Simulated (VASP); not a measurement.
Crystal: Ir.

```
Ir
1.0
     2.75138    0.00000    0.00000
    -1.37569    2.38276    0.00000
     0.00000    0.00000    4.46229
Ir
2
Cartesian
  1.3757 0.7943 3.3467
  0.0000 1.5885 1.1156
```

This isn't the form of Ir at room conditions, which is fcc.

| Property | Result |
| --- | --- |
| Program | VASP 6.6.1 |
| Task | relaxation of cell and atoms |
| Functional | r2SCAN |
| Potentials or basis | VASP PAW PBE potentials, release 64 (Ir) |
| Cutoff | 600 eV |
| k mesh | 14 × 14 × 8 |
| Occupations | methfessel-paxton, width 0.1 eV |
| Spin | no spin polarisation |

At the start: pressure -6.6 GPa; volume 14.63 Å³/atom.

Question: How do energy, volume and symmetry change on relaxing?

Answer: Over 4 steps the energy falls by 5.6 meV/atom and the volume is 14.36 Å³/atom (-1.8 %); space group P6_3/mmc (No. 194, to 0.1 Å) before and after.

The path:
| step | energy change (eV) | largest force (eV/Å) | pressure (GPa) | volume (Å³) |
| --- | --- | --- | --- | --- |
| 1 | 0.0000 | 0.0000 | -6.59 | 29.25 |
| 2 | 0.1650 | 0.0000 | 31.31 | 26.78 |
| 3 | -0.0113 | 0.0000 | -0.19 | 28.73 |
| 4 | -0.0113 | 0.0000 | -0.02 | 28.72 |

Final structure:
```
Ir
1.0
     2.73469    0.00000    0.00000
    -1.36734    2.36831    0.00000
     0.00000    0.00000    4.43463
Ir
2
Direct
  0.66667 0.33333 0.75000
  0.33333 0.66667 0.25000
```

Caveat: the PAW data sets were made with another functional, which shifts forces and pressure a little.

Time and hardware: the r2SCAN cell relaxation behind this (2 atoms in its input) took 9.9 min of wall time on one MPI rank of AMD EPYC 7R13 (Zen 3). Command: `mpirun -np 1 vasp_std > vasp.out`. The host was shared, so the time is rough.
